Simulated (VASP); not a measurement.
# Ag (P6_3/mmc) in VASP: single point with PBEsol

Aim: the single point of Ag with PBEsol.

Program: VASP 6.6.1. These are calculated values, not measurements. Logs are shortened: lines on timing, memory, paths and dates and some standing lists are left out, and cuts for length are marked.

### Step 1. The cell of the first run

It takes space group P6_3/mmc (No. 194, hexagonal). Conventional cell: a = 2.886 Å, b = 2.886 Å, c = 10.000 Å, α = 90.00°, β = 90.00°, γ = 120.00°. Ag (site symmetry -6m2) has 12 Ag at 2.89 to 3.00 Å within 3.8 Å. Ag (site symmetry -3m) has 12 Ag at 2.89 to 3.00 Å within 3.8 Å.

This isn't the form of Ag at room conditions, which is fcc.

### Step 2. Single point, PBEsol

Input file INCAR:

```
SYSTEM = Ag
PREC = Accurate ; ENCUT = 500
EDIFF = 1E-6 ; ISMEAR = -1
SIGMA = 0.05 ; LREAL = .False.
LASPH = .True. ; NELM = 120
ALGO = Normal ; ISIF = 2
LWAVE = .False. ; LCHARG = .False.
GGA = PS ; NBANDS = 30
GGA_COMPAT = .False.
```

Input file KPOINTS:

```
Automatic mesh
0
Gamma
  9 9 3
  0 0 0
```

Input file POSCAR:

```
Ag
1.0
    2.8862000000      0.0000000000      0.0000000000
   -1.4431000000      2.4995225200      0.0000000000
    0.0000000000      0.0000000000     10.0000000000
Ag
4
Direct
    0.3333333340      0.6666666680      0.2500000000
    0.6666666660      0.3333333320      0.7500000000
    0.0000000000      0.0000000000      0.0000000000
    0.0000000000      0.0000000000      0.5000000000
```

Potentials or basis: VASP PAW PBE potentials, release 64 (Ag).

Run with:

```sh
$ cat potpaw_PBE.64/Ag/POTCAR > POTCAR
$ mpirun -np 1 vasp_std > vasp.out
```

OUTCAR:

```text
SYSTEM = Ag
   PREC = Accurate
   ENCUT = 500
   EDIFF = 1E-6
   ISMEAR = -1
   LREAL = .False.
   LASPH = .True.
   NELM = 120
   ISIF = 2
   GGA = PS

 ion  position               nearest neighbor table
   1  0.333  0.667  0.250-   3 3.00   4 3.00   3 3.00   4 3.00   3 3.00   4 3.00
   2  0.667  0.333  0.750-   3 3.00   4 3.00   3 3.00   4 3.00   3 3.00   4 3.00
   3  0.000  0.000  0.000-   2 3.00   1 3.00   2 3.00   1 3.00   2 3.00   1 3.00
   4  0.000  0.000  0.500-   2 3.00   1 3.00   2 3.00   1 3.00   2 3.00   1 3.00

  LATTYP: Found a hexagonal cell.
 ALAT       =     2.8862000000
 C/A-ratio  =     3.4647633567

  Lattice vectors:

 A1 = (   2.8862000000,   0.0000000000,   0.0000000000)
 A2 = (  -1.4431000000,   2.4995225200,   0.0000000000)
 A3 = (   0.0000000000,   0.0000000000,  10.0000000000)

Analysis of symmetry for initial positions (statically):
=====================================================================
 Subroutine PRICEL returns:
 Original cell was already a primitive cell.

 Routine SETGRP: Setting up the symmetry group for a
 hexagonal supercell.

 Subroutine GETGRP returns: Found 24 space group operations
 (whereof 12 operations were pure point group operations)
 out of a pool of 24 trial point group operations.

The static configuration has the point symmetry D_3d.
 The point group associated with its full space group is D_6h.

Analysis of symmetry for dynamics (positions and initial velocities):
=====================================================================
 Subroutine PRICEL returns:
 Original cell was already a primitive cell.

 Routine SETGRP: Setting up the symmetry group for a
 hexagonal supercell.

 Subroutine GETGRP returns: Found 24 space group operations
 (whereof 12 operations were pure point group operations)
 out of a pool of 24 trial point group operations.

The dynamic configuration has the point symmetry D_3d.
 The point group associated with its full space group is D_6h.

 Subroutine INISYM returns: Found 24 space group operations
 (whereof 12 operations are pure point group operations),
 and found     1 'primitive' translations

----------------------------------------------------------------------------------------

                                     Primitive cell

  volume of cell :      72.1412

  direct lattice vectors                    reciprocal lattice vectors
     2.886200000  0.000000000  0.000000000     0.346476336  0.200038206  0.000000000
    -1.443100000  2.499522520  0.000000000     0.000000000  0.400076411  0.000000000
     0.000000000  0.000000000 10.000000000     0.000000000  0.000000000  0.100000000

  length of vectors
     2.886200000  2.886200000 10.000000000     0.400076411  0.400076411  0.100000000

  position of ions in fractional coordinates (direct lattice)
     0.333333334  0.666666668  0.250000000
     0.666666666  0.333333332  0.750000000
     0.000000000  0.000000000  0.000000000
     0.000000000  0.000000000  0.500000000

  ion indices of the primitive-cell ions
   primitive index   ion index
                 1           1
                 2           2
                 3           3
                 4           4

----------------------------------------------------------------------------------------

 KPOINTS: Automatic mesh

Automatic generation of k-mesh.
 Grid dimensions read from file:
 generate k-points for:    9    9    3

 Generating k-lattice:

  Cartesian coordinates                     Fractional coordinates (reciprocal lattice)
     0.038497371  0.022226467  0.000000000     0.111111111  0.000000000  0.000000000
     0.000000000  0.044452935  0.000000000     0.000000000  0.111111111  0.000000000
     0.000000000  0.000000000  0.033333333     0.000000000  0.000000000  0.333333333

  Length of vectors
     0.044452935  0.044452935  0.033333333

  Shift w.r.t. Gamma in fractional coordinates (k-lattice)
     0.000000000  0.000000000  0.000000000

 Subroutine IBZKPT returns following result:
 ===========================================

 Found     24 irreducible k-points:

 Following reciprocal coordinates:
            Coordinates               Weight
  0.000000  0.000000  0.000000      1.000000
  0.111111  0.000000  0.000000      6.000000
  0.222222 -0.000000  0.000000      6.000000
  0.333333 -0.000000  0.000000      6.000000
  0.444444 -0.000000  0.000000      6.000000
  0.111111  0.111111  0.000000      6.000000
[... 16 lines left out ...]
  0.333333  0.222222  0.333333     24.000000
  0.333333  0.333333  0.333333      4.000000
   k-points           NKPTS =     24   k-points in BZ     NKDIM =     24   number of bands    NBANDS=     30
   number of dos      NEDOS =    301   number of ions     NIONS =      4
   total plane-waves  NPLWV =  46080
   dimension x,y,z NGX =    24 NGY =   24 NGZ =   80
   dimension x,y,z NGXF=    48 NGYF=   48 NGZF=  160
   ions per type =               4
   NGX,Y,Z   is equivalent  to a cutoff of  13.82, 13.82, 13.30 a.u.
   NGXF,Y,Z  is equivalent  to a cutoff of  27.65, 27.65, 26.60 a.u.
 SYSTEM =  Ag
   PREC   = accura    normal or accurate (medium, high low for compatibility)
   ISTART =      0    job   : 0-new  1-cont  2-samecut
   ICHARG =      2    charge: 1-file 2-atom 10-const
   ISPIN  =      1    spin polarized calculation?
   LNONCOLLINEAR =      F non collinear calculations
   LSORBIT =      F    spin-orbit coupling
   LASPH  =      T    aspherical Exc in radial PAW
   ENCUT  =  500.0 eV  36.75 Ry    6.06 a.u.   5.26  5.26 18.23*2*pi/ulx,y,z
   NELM   =    120;   NELMIN=  2; NELMDL= -5     # of ELM steps
   EDIFF  = 0.1E-05   stopping-criterion for ELM
   LREAL  =      F    real-space projection
   EDIFFG = 0.1E-04   stopping-criterion for IOM
   NSW    =      0    number of steps for IOM
   IBRION =     -1    ionic relax: 0-MD 1-quasi-New 2-CG
   NFREE  =      0    steps in history (QN), initial steepest desc. (CG)
   ISIF   =      2    stress and relaxation
   ISYM   =      2    0-nonsym 1-usesym 2-fastsym
   POTIM  = 0.5000    time-step for ionic-motion
   TEBEG  =    0.0;   TEEND  =   0.0 temperature during run
   PSTRESS=    0.0 pullay stress
   NELECT =      44.0000    total number of electrons
   NUPDOWN=      -1.0000    fix difference up-down
   EMIN   =  10.00;   EMAX   =-10.00  energy-range for DOS
   EFERMI =   0.00;   METHOD = LEGACY
   ISMEAR =    -1;   SIGMA  =   0.05  broadening in eV -4-tet -1-fermi 0-gaus
   EFERMI_NEDOS =   21; number of points for ismear=-14 and -15
   IALGO  =     38    algorithm
   IMIX   =      4    mixing-type and parameters
     AMIX     =   0.40;   BMIX     =  1.00
     AMIX_MAG =   1.60;   BMIX_MAG =  1.00
  volume/ion in A,a.u.               =      18.04       121.71
  Fermi-wavevector in a.u.,A,eV,Ry     =   1.388347  2.623595 26.225315  1.927506
  Thomas-Fermi vector in A             =   2.512481
   LORBIT       =      0    0 simple, 1 ext, 2 COOP (PROOUT), +10 PAW based schemes
   GGA     = PS    functional components
   LHFCALC =     F    Hartree Fock is set to
   AEXX    =    0.0000 exact exchange contribution
   IVDW    =     0    specifies the selected vdW correction
   LEPSILON=     F    determine dielectric tensor
   LRPA    =     F    only Hartree local field effects (RPA)
 non-spin polarized calculation
  energy-cutoff  :      500.00
  volume of cell :       72.14
 maximum number of plane-waves:      1849
 NGX is ok and might be reduce to    24

 number of electron      43.9999999 magnetization

 Free energy of the ion-electron system (eV)
  ---------------------------------------------------
  ext. energy  EPLUGINS =         0.00000000
  ---------------------------------------------------
  free energy    TOTEN  =       -13.07928618 eV

  energy without entropy =      -13.06494568  energy(sigma->0) =      -13.07211593

 E-fermi :   7.4240     XC(G=0): -12.0769

 val. band max:        7.3930569343   @ k =   0.3333   0.1111   0.0000
 cond. band min:       7.4795995441   @ k =   0.1111   0.1111   0.3333
 fundamental gap:      0.0865426099
 Fermi energy:         7.4239952444

 k-point     1 :       0.0000    0.0000    0.0000
  band No.  band energies     occupation
      1       0.0502      2.00000
      2       1.2344      2.00000
      3       1.2357      2.00000
      4       1.3535      2.00000
      5       2.6704      2.00000
      6       2.9184      2.00000
[... 22 lines left out ...]
     29      23.2250      0.00000
     30      24.1700      0.00000

 k-point     2 :       0.1111    0.0000    0.0000
  band No.  band energies     occupation
      1       0.3905      2.00000
      2       1.5251      2.00000
      3       1.5296      2.00000
      4       1.5674      2.00000
      5       2.6876      2.00000
      6       2.7207      2.00000
[... 22 lines left out ...]
     29      22.8573      0.00000
     30      22.9892      0.00000

 k-point     3 :       0.2222   -0.0000    0.0000
  band No.  band energies     occupation
      1       1.2341      2.00000
      2       1.8249      2.00000
      3       1.9576      2.00000
      4       2.0542      2.00000
      5       2.3517      2.00000
      6       2.4207      2.00000
[... 22 lines left out ...]
     29      19.5625      0.00000
     30      19.6168      0.00000

 k-point     4 :       0.3333   -0.0000    0.0000
  band No.  band energies     occupation
      1       1.5933      2.00000
      2       1.6600      2.00000
      3       1.6997      2.00000
      4       1.9388      2.00000
      5       2.1028      2.00000
      6       2.3021      2.00000
[... 616 lines left out ...]
     29      15.8114      0.00000
     30      17.0402      0.00000

 k-point    23 :       0.3333    0.2222    0.3333
  band No.  band energies     occupation
      1       1.9245      2.00000
      2       1.9827      2.00000
      3       2.1368      2.00000
      4       2.1476      2.00000
      5       2.2620      2.00000
      6       2.3063      2.00000
[... 22 lines left out ...]
     29      14.7346      0.00000
     30      15.7432      0.00000

 k-point    24 :       0.3333    0.3333    0.3333
  band No.  band energies     occupation
      1       2.0957      2.00000
      2       2.0957      2.00000
      3       2.2791      2.00000
      4       2.3929      2.00000
      5       2.4754      2.00000
      6       2.4754      2.00000
[... 22 lines left out ...]
     29      13.8723      0.00000
     30      15.3343      0.00000

------------------------ aborting loop because EDIFF is reached ----------------------------------------

  FORCE on cell =-STRESS in cart. coord.  units (eV):
  Direction    XX          YY          ZZ          XY          YZ          ZX
  --------------------------------------------------------------------------------------
  -------------------------------------------------------------------------------------
  Total       -2.4974657     -2.4974657     -4.7086065      0.0000000     -0.0000000      0.0000000
  in kB      -55.4659737    -55.4659737   -104.5729851      0.0000000     -0.0000000      0.0000000
  external PRESSURE =     -71.8349775 kB  Pullay stress =       0.0000000 kB

 VOLUME and BASIS-vectors are now :
 -----------------------------------------------------------------------------
  energy-cutoff  :      500.00
  volume of cell :       72.14
      direct lattice vectors                 reciprocal lattice vectors
     2.886200000  0.000000000  0.000000000     0.346476336  0.200038206  0.000000000
    -1.443100000  2.499522520  0.000000000     0.000000000  0.400076411  0.000000000
     0.000000000  0.000000000 10.000000000     0.000000000  0.000000000  0.100000000

 POSITION                                       TOTAL-FORCE (eV/Angst)
 -----------------------------------------------------------------------------------
      0.00000      1.66635      2.50000         0.000000      0.000000      0.000000
      1.44310      0.83317      7.50000        -0.000000     -0.000000      0.000000
      0.00000      0.00000      0.00000        -0.000000      0.000000      0.000000
      0.00000      0.00000      5.00000        -0.000000      0.000000      0.000000
 -----------------------------------------------------------------------------------
    total drift:                               -0.000000      0.000000     -0.000000

  FREE ENERGIE OF THE ION-ELECTRON SYSTEM (eV)
  ---------------------------------------------------
  free  energy   TOTEN  =       -13.0792861841 eV

  energy  without entropy=      -13.0649456754  energy(sigma->0) =      -13.07211593
```

Wall time 22 s (1 thread of Intel Xeon (Emerald Rapids), shared host); peak memory 0.21 GiB.

Results:

```
Free energy            : -13.0793 eV
Pressure               : -7.2 GPa
Band gap on the k mesh : zero (bands 22 and 23 overlap by 6.59 eV)
```

Stress tensor (GPa, compression positive):
```
 -5.55   0.00   0.00
  0.00  -5.55   0.00
  0.00   0.00 -10.46
```

Levels at points of the mesh, in eV from the Fermi level:
```
           k point  band 19  band 20  band 21  band 22  band 23  band 24  band 25  band 26  band 27  band 28
(0.00, 0.00, 0.00)    -3.36    -3.25    -3.25    -2.94    -2.94    -0.64     2.58     9.52     9.53    15.63
```

Caveat: the cell stands under tension; the PAW data sets were made with another functional, which shifts forces and pressure a little.

The gap in the log of VASP goes by the Fermi energy; the results here count the filled bands.